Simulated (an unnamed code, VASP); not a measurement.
Hf2SnTe6: VASP beside the unnamed code

```
Hf Sn Te
1.0
     4.09427    0.02737    0.00708
    -2.02343    3.47297    0.04291
     0.03817    0.28905   21.93700
Hf Sn Te
2 1 6
Cartesian
  0.3038 0.4100 18.3537
  -0.1269 0.1259 3.5390
  -0.0523 0.3250 10.7647
  0.1254 2.4506 20.0290
  -0.4143 2.1985 5.4129
  -0.0221 2.5499 13.0156
  2.2114 1.2905 1.7794
  2.3692 1.3419 9.3875
  1.9900 1.1094 16.5846
```

Change from the starting cell: cell x1, atoms moved at random (sigma 0.15 Å) and cell strained at random (1.5 %), then relaxed without symmetry.

Alike in both runs: task relaxation of cell and atoms; functional PBE; k mesh 6 × 6 × 1; occupations gaussian, width 0.2 eV; no spin polarisation.

|  | VASP | unnamed code |
| --- | --- | --- |
| version | VASP 6.6.1 | unnamed code |
| potentials or method | VASP PAW PBE potentials, release 64 (Hf_pv, Sn_d, Te) | scalar-relativistic, plane waves, PAW |
| plane-wave cutoff (eV) | 600 | 420 |
| valence electrons in the cell | 70 | 162 |

|  | VASP | unnamed code | unnamed code less VASP |
| --- | --- | --- | --- |
| gap on the k mesh at the Fermi level, each at its own relaxed structure (eV) | none | none | - |
| relaxed volume (Å³/atom) | 34.34 | 34.24 | -0.093 |
| relaxed length of the cell vector where the two differ most in proportion (Å) | 22.080 | 21.936 | -0.1445 |

A gap of «none» marks a metal or a gap that the smearing closes. VASP's potentials hold 70 valence electrons a cell and the unnamed code's 162, so a difference there can come from the potentials and not from the codes.

Neither program's run includes spin-orbit coupling.

Run times:

- unnamed code: 195 s of wall time on 4 threads of an Arm Neoverse V1, started by `dft run input.yaml --threads 4 --pin off --max-ram 8192MiB --backend cpu --events-out ev --progress --plain --runs-dir out`.

Each run was timed once on a host shared with other jobs, which can slow it. The unnamed code's time covers its whole relaxation, of 10 steps. The unnamed code was a development build. These times show the scale of the cost.
